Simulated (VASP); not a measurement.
Write the native input for VASP 6.6.1 that does the following.

```
Task                   : relaxation of cell and atoms
Functional             : PBE
Potentials or basis    : VASP PAW PBE potentials, release 64 (Ca_sv, F)
Cutoff                 : 600 eV
k mesh                 : 8 × 8 × 8
Occupations            : gaussian, width 0.01 eV
Spin                   : no spin polarisation
Dipole correction      : no
Further INCAR settings : ALGO = Normal; EDIFF = 1e-07; IBRION = 2; EDIFFG = -0.001; NSW = 80; ISIF = 3
```

The structure of CaF2 lies in POSCAR:

```
CaF2
1.0
    0.0000000000      2.7553991304      2.7553991304
    2.7553991304      0.0000000000      2.7553991304
    2.7553991304      2.7553991304      0.0000000000
Ca F
1 2
Direct
    0.0000000000      0.0000000000      0.0000000000
    0.2500000000      0.2500000000      0.2500000000
    0.7500000000      0.7500000000      0.7500000000
```

These files were run (other wordings do the same):

INCAR

```
PREC = Accurate
ENCUT = 600
EDIFF = 1E-7
ISMEAR = 0
SIGMA = 0.01
LREAL = F
LASPH = T
NELM = 120
ALGO = Normal
ISIF = 3
LWAVE = F
LCHARG = F
GGA = PE
IBRION = 2
NSW = 80
EDIFFG = -0.001
GGA_COMPAT = F
NELMIN = 4
```

KPOINTS

```
Automatic mesh
0
Gamma
  8 8 8
```

Potentials or basis: VASP PAW PBE potentials, release 64 (Ca_sv, F).

Run with:

```console
$ cat potpaw_PBE.64/Ca_sv/POTCAR potpaw_PBE.64/F/POTCAR > POTCAR
$ mpirun -np 1 vasp_std > vasp.out
```

Results of the run:

```yaml
Relaxed_volume: 13.97 Å³/atom
Relaxed_cell: a = 3.899 Å, b = 3.899 Å, c = 3.899 Å, α = 60.00°, β = 60.00°, γ = 60.00°
Space_group_after_relaxing_to_0.1_Å: Fm-3m (No. 225)
Energy_gained_by_relaxing: 0.0 meV/atom
Ionic_steps: 5
Pressure_after_relaxing: 0.0 GPa
Band_gap_on_the_k_mesh: 7.11 eV (least direct gap 7.37 eV)
```

Wall time 88 s on 1 thread of Intel Xeon 8259CL, on a shared host, peak memory 0.19 GiB.
